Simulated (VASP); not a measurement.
Write the native input for VASP 6.6.1 that does the following.

- Task: single point
- Functional: PBE
- Potentials or basis: VASP PAW PBE potentials, release 64 (Ca_sv, Sn_d, N)
- Cutoff: 520 eV
- k mesh: 12 × 12 × 2
- Occupations: gaussian, width 0.1 eV
- Spin: no spin polarisation
- Dipole correction: no
- Further INCAR settings: ALGO = Normal; EDIFF = 1e-06; NBANDS = 64

The structure of Ca2Sn2N lies in POSCAR:

```
Ca2Sn2N
1.0
    3.5481627490      0.0000000000      0.0000000000
   -1.7740813745      3.0727990774      0.0000000000
    0.0000000000      0.0000000000     21.9160260584
Ca Sn N
4 4 2
Direct
    0.6666666667      0.3333333333      0.9426805348
    0.3333333333      0.6666666667      0.0573194652
    0.6666666667      0.3333333333      0.5573194652
    0.3333333333      0.6666666667      0.4426805348
    0.3333333333      0.6666666667      0.6844071339
    0.3333333333      0.6666666667      0.8155928661
    0.6666666667      0.3333333333      0.1844071339
    0.6666666667      0.3333333333      0.3155928661
    0.0000000000      0.0000000000      0.0000000000
    0.0000000000      0.0000000000      0.5000000000
```

The input as run:

INCAR

```
ALGO = Normal
EDIFF = 1E-6
ENCUT = 520
GGA = PE
ISIF = 2
ISMEAR = 0
LASPH = T
LCHARG = T
LELF = T
LREAL = F
LVHAR = T
LWAVE = F
NBANDS = 64
NELM = 80
PREC = Accurate
SIGMA = 0.1
```

KPOINTS

```
k-points
0
Gamma
  12 12 2
```

Potentials or basis: VASP PAW PBE potentials, release 64 (Ca_sv, Sn_d, N).

Run with:

```sh
$ cat potpaw_PBE.64/Ca_sv/POTCAR potpaw_PBE.64/Sn_d/POTCAR potpaw_PBE.64/N/POTCAR > POTCAR
$ mpirun -np 1 vasp_std > vasp.out
```

It gave:

```
Pressure               : 0.1 GPa
Largest force          : 0.040 eV/Å
Band gap on the k mesh : zero (bands 53 and 54 overlap by 4.29 eV)
```

Caveat: spin-orbit coupling is left out, which moves the levels of the heavy elements.

Run time: 12 min on 1 thread of AMD EPYC 7R32 (Zen 2), with other jobs on the host, peak memory 0.62 GiB.
